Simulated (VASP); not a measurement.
Wanted: the native input for a VASP 6.6.1 run.

```
Task                   : single point
Functional             : PBE
Dispersion             : D3(BJ)
Potentials or basis    : VASP PAW PBE potentials, release 64 (Zr_sv, Se)
Cutoff                 : 400 eV
k mesh                 : 12 × 12 × 1
Occupations            : gaussian, width 0.02 eV
Spin                   : no spin polarisation
Dipole correction      : yes
Further INCAR settings : ALGO = Normal; EDIFF = 1e-06; NBANDS = 19; NELMDL = -8
```

The structure of ZrSe2 lies in POSCAR:

```
ZrSe2
1.0
    3.6290000000      0.0000000000      0.0000000000
   -1.8145000000      3.1428061903      0.0000000000
    0.0000000000      0.0000000000     32.0000000000
Zr Se
1 2
Direct
    0.0000000000      0.0000000000      0.5000000000
    0.3333333333      0.6666666667      0.5519687500
    0.6666666667      0.3333333333      0.4480312500
```

These files were run (other wordings do the same):

INCAR

```
ALGO = Normal ; DIPOL = 0.5 0.5 0.500
EDIFF = 1E-6 ; ENCUT = 400
GGA = PE ; GGA_COMPAT = False
IDIPOL = 3 ; ISIF = 2
ISMEAR = 0 ; IVDW = 12
LASPH = True ; LCHARG = False
LDIPOL = True ; LREAL = False
LWAVE = False ; NBANDS = 19
NELM = 120 ; NELMDL = -8
PREC = Accurate ; SIGMA = 0.02
```

KPOINTS

```
k-points
0
Gamma
  12 12 1
```

Potentials or basis: VASP PAW PBE potentials, release 64 (Zr_sv, Se).

Run with:

```bash
$ cat potpaw_PBE.64/Zr_sv/POTCAR potpaw_PBE.64/Se/POTCAR > POTCAR
$ mpirun -np 1 vasp_std > vasp.out
```

Results of the run:

The largest force is 0.101 eV/Å. The band gap on the k mesh is zero (bands 12 and 13 overlap by 0.12 eV) and the dispersion energy per atom is -0.289 eV.

Run time: 3 min on 1 thread of Intel Xeon 8481C, with other jobs on the host, peak memory 0.38 GiB.
